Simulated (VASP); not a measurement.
Write the native input for VASP 6.6.1 that does the following.

* Task: single point
* Functional: PBE
* Potentials or basis: VASP PAW PBE potentials, release 64 (In_d, P)
* Cutoff: 520 eV
* k mesh: 6 × 5 × 1
* Occupations: fermi-dirac, width 0.02 eV
* Spin: no spin polarisation
* Dipole correction: yes
* Further INCAR settings: ALGO = Normal; EDIFF = 1e-07; NBANDS = 46

The structure of InP (InP (110), 4 layers) lies in POSCAR:

```
InP
1.0
    4.2139839895      0.0000000000      0.0000000000
    0.0000000000      5.9594733095      0.0000000000
    0.0000000000      0.0000000000     22.3210000000
In P
4 4
Direct
    0.0000000000      0.8306228423      0.3795078152
    0.5000000000      0.3982495645      0.4465324464
    0.0000000000      0.8982489786      0.5534676190
    0.5000000000      0.3306242134      0.6204913060
    0.5000000000      0.6231208331      0.3475683037
    0.0000000000      0.1480043267      0.4557465487
    0.5000000000      0.6480040725      0.5442545772
    0.0000000000      0.1231251689      0.6524313827
```

The input as run:

INCAR

```
PREC = Accurate ; ENCUT = 520
EDIFF = 1E-7 ; ISMEAR = -1
SIGMA = 0.02 ; LREAL = F
LASPH = T ; NELM = 100
ALGO = Normal ; ISIF = 2
LWAVE = F ; LCHARG = F
LDIPOL = T ; IDIPOL = 3
DIPOL = 0.5 0.5 0.500 ; GGA = PE
NBANDS = 46
```

KPOINTS

```
regular mesh
0
Gamma
  6 5 1
```

Potentials or basis: VASP PAW PBE potentials, release 64 (In_d, P).

Command:

```sh
$ cat potpaw_PBE.64/In_d/POTCAR potpaw_PBE.64/P/POTCAR > POTCAR
$ mpirun -np 1 vasp_std > vasp.out
```

Results of the run:

The largest force is 0.012 eV/Å and the band gap on the k mesh is 1.22 eV, direct.

Caveat: spin-orbit coupling is left out, which moves the levels of the heavy elements.

Run time: 11 min on 1 thread of Intel(R) Xeon(R) Platinum 8259CL CPU @ 2.50GHz (Skylake/Cascade Lake), on a shared host, peak memory 0.65 GiB.
